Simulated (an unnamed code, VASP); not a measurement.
# Two plane-wave programs on NaHF2

File INCAR:

```
SYSTEM = NaHF2
  ALGO = Normal
  EDIFF = 1E-6
  ENCUT = 520
  ISIF = 2
  ISMEAR = -1
  LASPH = .TRUE.
  LCHARG = .TRUE.
  LELF = .TRUE.
  LREAL = .FALSE.
  LVHAR = .TRUE.
  LWAVE = .FALSE.
  NBANDS = 19
  NELM = 60
  PREC = Accurate
  SIGMA = 0.03
```

KPOINTS

```
k-points
0
G
  7 7 7
  0 0 0
```

Contents of POSCAR:

```
NaHF2
1.0
    1.6972920983      0.9799320498      4.5708320076
   -1.6972920983      0.9799320498      4.5708320076
    0.0000000000     -1.9598640997      4.5708320076
Na H F
1 1 2
Direct
    0.0000000000      0.0000000000      0.0000000000
    0.5082918820      0.5082918820      0.5082918820
    0.5746269380      0.5746269380      0.5746269380
    0.4170811800      0.4170811800      0.4170811800
```

Input for the unnamed code:

```yaml
crystal:
  lattice:
    - [1.6972920983, 0.9799320498, 4.5708320076]
    - [-1.6972920983, 0.9799320498, 4.5708320076]
    - [0.0, -1.9598640997, 4.5708320076]
  atoms:
    - { symbol: Na, position: [0.0, 0.0, 0.0] }
    - { symbol: H, position: [0.508291882, 0.508291882, 0.508291882] }
    - { symbol: F, position: [0.574626938, 0.574626938, 0.574626938] }
    - { symbol: F, position: [0.41708118, 0.41708118, 0.41708118] }
kpoints:
  mp_grid: { grid: [7, 7, 7] }
scf:
  occupations: { method: fermi_dirac, width: 0.03 }
hamiltonian:
  xc: lda
  pseudopotentials: { kind: paw }
output:
  forces: true
  stress: true
  eigenvalues: true
  populations: true
```

Change from the starting cell: shortest bond scaled by 0.8, PAW files.

Alike in both runs: task single point; functional LDA; k mesh 7 × 7 × 7; occupations fermi-dirac, width 0.03 eV; no spin polarisation.

```csv
,VASP,unnamed code
version,VASP 6.6.1,unnamed code
potentials or method,"VASP PAW LDA potentials, release 64 (Na_pv, H, F)","PAW with the unnamed code's default frozen-core files, scalar-relativistic"
plane-wave cutoff (eV),520,420
valence electrons in the cell,22,24
```

|  | VASP | unnamed code | unnamed code less VASP |
| --- | --- | --- | --- |
| gap on the k mesh at the Fermi level (eV) | 6.24 | 6.26 | +0.019 |
| pressure (GPa) | 6.8 | 6.5 | -0.31 |
| traceless stress, the component that is largest in VASP (GPa) | 18.33 | 17.11 | -1.214 |
| rms of the force components (eV/Å) | 2.765 | 2.575 | -0.1899 |

LDA's correlation is that of Perdew and Zunger in VASP and of Perdew and Wang (1992) in the unnamed code. Atom by atom the forces differ by 0.193 eV/Å (rms over components). VASP's potentials hold 22 valence electrons a cell and the unnamed code's 24, so a difference there can come from the potentials and not from the codes.

How long it took:

- unnamed code: 1 s of wall time on 1 thread of an AMD EPYC 9R45 (Zen 5), started by `dft run input.yaml --threads 1 --pin off --max-ram 3072MiB --backend cpu --events-out ev --progress --plain --runs-dir out`.

Each run was timed once on a host shared with other jobs, which can slow it. A time includes anything else that the run computed. The unnamed code was a development build. These times show the scale of the cost.
